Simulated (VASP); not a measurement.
Wanted: the native input for a VASP 6.6.1 run.

- Task: single point
- Functional: PBEsol
- Potentials or basis: VASP PAW PBE potentials, release 64 (Co, Sn_d)
- Cutoff: 520 eV
- k mesh: 12 × 12 × 8
- Occupations: gaussian, width 0.1 eV
- Spin: no spin polarisation
- Dipole correction: no
- Further INCAR settings: ALGO = Fast; EDIFF = 1e-06; NBANDS = 44

The structure of CoSn lies in POSCAR:

```
CoSn
1.0
    5.1153214985      0.0000000000      0.0000000000
   -2.5576607492      4.4299983662      0.0000000000
    0.0000000000      0.0000000000      4.2184935500
Co Sn
3 3
Direct
    0.0000000000      0.5000000000      0.0000000000
    0.5000000000      0.5000000000      0.0000000000
    0.5000000000      0.0000000000      0.0000000000
    0.6666666667      0.3333333333      0.5000000000
    0.3333333333      0.6666666667      0.5000000000
    0.0000000000      0.0000000000      0.0000000000
```

This cell differs from its parent crystal: biaxial strain in the a-b plane: -2.0 %.

One way to write it, as run:

INCAR

```
  PREC = Accurate
  ENCUT = 520
  EDIFF = 1E-6
  ISMEAR = 0
  SIGMA = 0.1
  LREAL = F
  LASPH = T
  NELM = 60
  ALGO = Fast
  ISIF = 2
  LWAVE = F
  LCHARG = F
  GGA = PS
  NBANDS = 44
```

KPOINTS

```
Automatic mesh
0
Gamma
  12 12 8
```

Potentials or basis: VASP PAW PBE potentials, release 64 (Co, Sn_d).

Command:

```sh
$ cat potpaw_PBE.64/Co/POTCAR potpaw_PBE.64/Sn_d/POTCAR > POTCAR
$ mpirun -np 1 vasp_std > vasp.out
```

Results of the run:

```json
{
 "Pressure": "4.5 GPa",
 "Band gap on the k mesh": "zero (an odd number of electrons rules out a gap without spin polarisation)"
}
```

Caveat: the cell differs from its parent crystal (biaxial strain in the a-b plane: -2.0 %); the stress differs along the axes, from -1 to 7 GPa; the PAW data sets were made with another functional, which shifts forces and pressure a little; spin-orbit coupling is left out, which moves the levels of the heavy elements; the run has no spin polarisation.

Wall time 11 min on 1 thread of Intel Xeon 8259CL (shared host), peak memory 0.45 GiB.
